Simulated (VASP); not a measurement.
# Y2SiB11 (a cell with a defect) in VASP: notebook, part 2 of 2

VASP 6.6.1. The steps go on from the part before.

## Step 3: Single point, PBE

Contents of INCAR:

```
SYSTEM = Y2SiB11
ALGO     = Normal         ! electronic algorithm
EDIFF    = 1E-6           ! SCF threshold, eV
ENCUT    = 420            ! plane-wave cutoff, eV
GGA      = PE             ! functional
GGA_COMPAT= .FALSE.      
ISIF     = 2              ! what is computed and relaxed
ISMEAR   = -1             ! smearing method
LASPH    = .TRUE.         ! aspherical terms in the spheres
LCHARG   = .FALSE.        ! write CHGCAR
LREAL    = .FALSE.        ! projectors in reciprocal space
LWAVE    = .FALSE.        ! write WAVECAR
NBANDS   = 42             ! bands
NELM     = 120            ! most SCF steps
PREC     = Accurate       ! precision mode
SIGMA    = 0.1            ! smearing width, eV
```

Contents of KPOINTS:

```
k-points
0
G
  2 4 4
  0 0 0
```

Contents of POSCAR:

```
Y2SiB11
1.0
    8.4075970000     -0.1372410000     -0.0006900000
   -0.0686200000      4.0394960000      0.0128400000
   -0.0003450000      0.0128400000      4.0672580000
Y B Si
2 11 1
Direct
    0.9728540192      0.9846633359      0.0432906376
    0.5009399112      0.0172239302      0.9854748563
    0.2557654782      0.3952168995      0.0790829825
    0.7412847657      0.4528717275      0.2014899506
    0.2637640744      0.5662638409      0.7884521143
    0.7372733542      0.5484349987      0.8105256203
    0.0735043699      0.4598597767      0.5204115693
    0.5870296658      0.5391620107      0.4537969340
    0.4016437135      0.6210144648      0.4564282149
    0.8854023626      0.5050517441      0.4654988848
    0.7165281760      0.1581324599      0.5220096644
    0.2199788608      0.7637812602      0.3998265746
    0.7643554514      0.8193410247      0.4881709167
    0.2395004974      0.1580042218      0.5142418999
```

Potentials or basis: VASP PAW PBE potentials, release 64 (Y_sv, B, Si).

Launch:

```sh
$ cat potpaw_PBE.64/Y_sv/POTCAR potpaw_PBE.64/B/POTCAR potpaw_PBE.64/Si/POTCAR > POTCAR
$ mpirun -np 1 vasp_std > vasp.out
```

OUTCAR:

```text
SYSTEM = Y2SiB11
   EDIFF = 1E-6
   ENCUT = 420
   GGA = PE
   ISIF = 2
   ISMEAR = -1
   LASPH = .TRUE.
   LREAL = .FALSE.
   NELM = 120
   PREC = Accurate

 ion  position               nearest neighbor table
   1  0.973  0.985  0.043-  13 2.59  10 2.67  12 2.71   6 2.78   4 2.84  10 2.84   7 2.85   3 2.86
                             4 2.92  13 2.93   7 2.96   7 3.01  11 3.01  14 3.02  11 3.12  10 3.13
   2  0.501  0.017  0.985-   9 2.61   3 2.64  11 2.66   5 2.78   4 2.78   9 2.80   8 2.82   6 2.88
                            11 2.88   8 2.92   6 2.96  14 2.98   8 3.01  12 3.05   8 3.08  13 3.13
   3  0.256  0.395  0.079-   5 1.37  14 2.01  12 2.02   9 2.15  14 2.50   2 2.64   1 2.86   2 3.22

   4  0.741  0.453  0.201-  10 1.63   6 1.63   8 1.70  11 1.77  13 1.90   2 2.78   1 2.84   1 2.92
                             2 3.21
   5  0.264  0.566  0.788-   3 1.37   9 1.79  12 1.81   7 1.97  14 2.00  14 2.65   2 2.78   2 3.13
                             1 3.20
   6  0.737  0.548  0.811-   4 1.63  13 1.71  10 1.89   8 1.92  11 1.97   1 2.78   2 2.88   2 2.96
                             1 3.21
   7  0.074  0.460  0.520-  10 1.61  12 1.78  14 1.88   5 1.97   1 2.85   1 2.96   1 3.01   1 3.15
[... 11 lines left out ...]
  13  0.764  0.819  0.488-  11 1.45  10 1.66   6 1.71   8 1.85   4 1.90   1 2.59   1 2.93   2 3.13
[... 1102 lines left out ...]
  --------------------------------------------------------------------------------------
  -------------------------------------------------------------------------------------
  Total        4.4363278     26.9123690     15.8978173     -3.2209055     -4.3268558     -1.1211712
  in kB       51.4704798    312.2385499    184.4472112    -37.3690942    -50.2003813    -13.0078803
  external PRESSURE =     182.7187470 kB  Pullay stress =       0.0000000 kB

 VOLUME and BASIS-vectors are now :
 -----------------------------------------------------------------------------
  energy-cutoff  :      420.00
  volume of cell :      138.09
      direct lattice vectors                 reciprocal lattice vectors
     8.407597000 -0.137241000 -0.000690000     0.118973039  0.002021015  0.000003712
    -0.068620000  4.039496000  0.012840000     0.004042060  0.247626783 -0.000781395
    -0.000345000  0.012840000  4.067258000     0.000007423 -0.000781395  0.245868355

 POSITION                                       TOTAL-FORCE (eV/Angst)
 -----------------------------------------------------------------------------------
      8.11178      3.84458      0.18805        -0.180582      0.107285     -0.213812
      4.21018      0.01348      4.00806         0.574421      0.085493      0.240200
      2.12323      1.56239      0.32655        -0.403102     -2.023119      9.016541
      6.20128      1.73023      0.82481        -0.800776      1.845545     -1.299904
      2.17849      2.26135      3.21393        -0.472784      4.324202     -8.444504
      6.16078      2.12462      3.30315        -0.239745     -2.750655     -1.788865
      0.58626      1.85420      2.12250         0.256918      1.481296     -0.797352
      4.89835      2.10320      1.85223         1.287326     -0.637032      1.711456
      3.33409      2.45932      1.86411        -0.990092     -1.721297     -0.098843
      7.40929      1.92462      1.89918         0.650045     -0.692511      2.615147
      6.01325      0.54714      2.12468         0.065205      7.949631     -0.635091
      1.79694      3.06023      1.63585        -0.193704     -7.216789     -0.583195
      6.37000      3.21109      1.99551        -0.858003     -5.422090      0.375635
      2.00260      0.61199      2.09342         1.304873      4.670041     -0.097412
 -----------------------------------------------------------------------------------
    total drift:                               -0.000687     -0.000493      0.000582

  FREE ENERGIE OF THE ION-ELECTRON SYSTEM (eV)
  ---------------------------------------------------
  free  energy   TOTEN  =       -88.2617099318 eV

  energy  without entropy=      -88.1654009371  energy(sigma->0) =      -88.21355543
```

OSZICAR:

```text
N       E                     dE             d eps       ncg     rms          rms(c)
DAV:   1     0.188423755416E+03    0.18842E+03   -0.24224E+04  1680   0.111E+03
DAV:   2    -0.873618925364E+02   -0.27579E+03   -0.26550E+03  2036   0.260E+02
DAV:   3    -0.102941436160E+03   -0.15580E+02   -0.15372E+02  2512   0.501E+01
DAV:   4    -0.103625623671E+03   -0.68419E+00   -0.68218E+00  2544   0.874E+00
DAV:   5    -0.103636952346E+03   -0.11329E-01   -0.11327E-01  2366   0.114E+00    0.287E+01
DAV:   6    -0.894553302161E+02    0.14182E+02   -0.23565E+01  2100   0.192E+01    0.226E+01
DAV:   7    -0.883193153211E+02    0.11360E+01   -0.13502E+01  2368   0.126E+01    0.188E+01
DAV:   8    -0.883315533911E+02   -0.12238E-01   -0.32258E+00  2112   0.646E+00    0.723E+00
DAV:   9    -0.882702511791E+02    0.61302E-01   -0.45651E-01  2096   0.272E+00    0.827E-01
DAV:  10    -0.882624135254E+02    0.78377E-02   -0.55420E-02  2320   0.920E-01    0.697E-01
DAV:  11    -0.882617734455E+02    0.64008E-03   -0.64685E-03  2208   0.341E-01    0.184E-01
DAV:  12    -0.882617234283E+02    0.50017E-04   -0.62188E-04  2332   0.104E-01    0.888E-02
DAV:  13    -0.882617104715E+02    0.12957E-04   -0.62805E-05  2312   0.326E-02    0.367E-02
DAV:  14    -0.882617099318E+02    0.53969E-06   -0.78912E-06  1974   0.116E-02
   1 F= -.88261710E+02 E0= -.88213555E+02  d E =-.963090E-01
```

It used 94 s of CPU time on 1 thread of Intel Xeon 8481C (shared host).

Results:

```
Free energy            : -88.2617 eV
Pressure               : 18.3 GPa
Largest force          : 9.499 eV/Å
Band gap on the k mesh : zero (an odd number of electrons rules out a gap without spin polarisation)
```

Forces in eV/Å, atoms in the order of the input:
```
Y   -0.181  0.107 -0.214
Y    0.574  0.085  0.240
B   -0.403 -2.023  9.017
B   -0.801  1.846 -1.300
B   -0.473  4.324 -8.445
B   -0.240 -2.751 -1.789
B    0.257  1.481 -0.797
B    1.287 -0.637  1.711
B   -0.990 -1.721 -0.099
B    0.650 -0.693  2.615
B    0.065  7.950 -0.635
B   -0.194 -7.217 -0.583
B   -0.858 -5.422  0.376
Si   1.305  4.670 -0.097
```

Levels at points of the mesh, in eV from the Fermi level:
| k point | band 25 | band 26 | band 27 | band 28 | band 29 | band 30 | band 31 | band 32 | band 33 | band 34 |
| --- | --- | --- | --- | --- | --- | --- | --- | --- | --- | --- |
| (0.00, 0.00, 0.00) | -2.82 | -2.04 | -1.87 | -1.01 | -0.65 | -0.14 | 0.12 | 0.31 | 0.59 | 0.97 |
| (0.50, 0.00, 0.00) | -2.72 | -2.39 | -1.95 | -1.77 | -1.12 | -0.59 | 0.58 | 0.75 | 1.07 | 1.21 |
| (0.00, 0.50, 0.00) | -3.62 | -3.25 | -2.74 | -1.93 | -0.52 | -0.08 | 0.60 | 0.75 | 1.38 | 1.44 |
| (0.50, 0.50, 0.00) | -3.38 | -2.97 | -2.49 | -2.11 | -1.26 | -0.82 | 0.26 | 1.42 | 1.56 | 2.15 |
| (0.00, 0.00, 0.50) | -3.27 | -3.08 | -2.72 | -2.26 | -1.00 | 0.04 | 0.40 | 0.70 | 1.14 | 1.45 |
| (0.50, 0.00, 0.50) | -3.64 | -3.05 | -2.36 | -2.12 | -1.46 | -1.02 | 0.34 | 0.73 | 1.66 | 2.03 |
| (0.00, 0.50, 0.50) | -2.84 | -2.17 | -1.41 | -0.90 | 0.32 | 1.09 | 1.75 | 2.27 | 2.43 | 2.81 |
| (0.50, 0.50, 0.50) | -2.65 | -2.38 | -1.42 | -0.79 | 1.03 | 1.33 | 1.70 | 2.12 | 2.33 | 2.56 |

Caveat: the k points lie up to 0.39 Å⁻¹ apart, too coarse for converged energies and pressures of a metal; an odd number of electrons without spin polarisation forces a metal; a magnetic or distorted state may lie lower.

## Step 4: Single point, PBE

Changes to INCAR since step 3:

```diff
@@ -9,4 +9,6 @@
 LASPH    = .TRUE.         ! aspherical terms in the spheres
-LCHARG   = .FALSE.        ! write CHGCAR
+LCHARG   = .TRUE.         ! write CHGCAR
+LELF     = .TRUE.         ! ELF
 LREAL    = .FALSE.        ! projectors in reciprocal space
+LVHAR    = .TRUE.       
 LWAVE    = .FALSE.        ! write WAVECAR
```

KPOINTS is that of step 3.

Contents of POSCAR:

```
Y2SiB11
1.0
    8.4075970000     -0.1372410000     -0.0006900000
   -0.0686200000      4.0394960000      0.0128400000
   -0.0003450000      0.0128400000      4.0672580000
Y B Si
2 11 1
Direct
    0.9731405187      0.9885834550      0.0484319056
    0.5103359721      0.0230903906      0.9818129686
    0.2696476218      0.2449175640      0.0849056822
    0.7508079258      0.4756910283      0.2189738602
    0.2509225573      0.6414455826      0.7528814192
    0.7329534204      0.5151675672      0.8034216138
    0.0780854359      0.4615908057      0.5232328643
    0.5645322620      0.6049681121      0.4748989950
    0.3630200795      0.5847678072      0.4630857116
    0.8932025237      0.5031474498      0.5242910326
    0.7088360357      0.2109832191      0.4842287045
    0.1997940385      0.7009612723      0.3095543767
    0.7553217530      0.7700306373      0.4475415571
    0.2394133295      0.1714644370      0.5475402819
```

Launch:

```sh
$ cat potpaw_PBE.64/Y_sv/POTCAR potpaw_PBE.64/B/POTCAR potpaw_PBE.64/Si/POTCAR > POTCAR
$ mpirun -np 1 vasp_std > vasp.out
```

Run time: 2.1 min. Hardware: 1 thread of Intel Xeon 8481C, shared host; peak memory 0.24 GiB.

The run converged. Its results:

```
Free energy            : -87.4165 eV
Pressure               : 15.4 GPa
Largest force          : 8.351 eV/Å
Band gap on the k mesh : zero (an odd number of electrons rules out a gap without spin polarisation)
```

Forces on the atoms (eV/Å):
```
Y   -0.865  0.315 -0.630
Y    2.664 -0.804  0.021
B   -1.316  1.665 -1.248
B   -1.571  0.097 -6.099
B   -3.623  0.525  2.931
B   -0.442 -1.140 -0.316
B   -2.906  1.957  0.948
B    2.482 -2.425  0.503
B    6.654 -0.092 -2.151
B   -2.324 -0.701  0.690
B    1.479 -3.117  1.950
B    0.848  0.426 -3.011
B   -2.043  7.080  3.929
Si   0.963 -3.787  2.483
```

Stress tensor (GPa, compression positive):
```
16.90 -2.04 -6.65
-2.04 15.75 -2.18
-6.65 -2.18 13.57
```

Levels at points of the mesh, in eV from the Fermi level:
| k point | band 26 | band 27 | band 28 | band 29 | band 30 | band 31 | band 32 | band 33 |
| --- | --- | --- | --- | --- | --- | --- | --- | --- |
| (0.00, 0.00, 0.00) | -2.22 | -1.79 | -1.57 | -0.91 | -0.38 | 0.12 | 0.48 | 0.95 |
| (0.50, 0.00, 0.00) | -2.54 | -1.89 | -1.17 | -0.62 | -0.58 | -0.29 | 0.47 | 0.75 |
| (0.00, 0.50, 0.00) | -3.29 | -1.52 | -1.23 | -0.94 | 0.07 | 0.77 | 1.00 | 1.31 |
| (0.50, 0.50, 0.00) | -3.01 | -2.63 | -1.74 | -1.08 | 0.15 | 0.75 | 1.34 | 1.56 |
| (0.00, 0.00, 0.50) | -3.04 | -2.28 | -1.65 | -0.91 | -0.45 | 0.51 | 0.86 | 1.20 |
| (0.50, 0.00, 0.50) | -3.15 | -2.79 | -2.14 | -1.28 | -0.10 | 0.68 | 1.03 | 1.33 |
| (0.00, 0.50, 0.50) | -1.38 | -0.79 | -0.01 | 0.10 | 0.59 | 1.51 | 1.96 | 2.40 |
| (0.50, 0.50, 0.50) | -1.09 | -0.63 | 0.12 | 0.63 | 1.28 | 1.42 | 1.64 | 2.01 |

Caveat: the k points lie up to 0.39 Å⁻¹ apart, too coarse for converged energies and pressures of a metal; an odd number of electrons without spin polarisation forces a metal; a magnetic or distorted state may lie lower.

## Step 5: The runs side by side

| cell | gap on the mesh (eV) | pressure (GPa) | largest force (eV/Å) |
| --- | --- | --- | --- |
| as given, atomic positions A | none | 21.1 | 11.23 |
| as given, atomic positions B | none | 18.3 | 9.50 |
| as given, atomic positions C | none | 15.4 | 8.35 |

Alike in all rows: task single point; level PBE; potentials or basis VASP PAW PBE potentials, release 64 (Y_sv, B, Si); no spin polarisation; k mesh 2 × 4 × 4; cutoff (eV) 420; smearing fermi-dirac 0.1 eV.

Caveats: all runs use coarse meshes; an odd number of electrons without spin polarisation forces a metal; a magnetic or distorted state may lie lower.

Absolute energies hang on the potentials; compare differences alone.
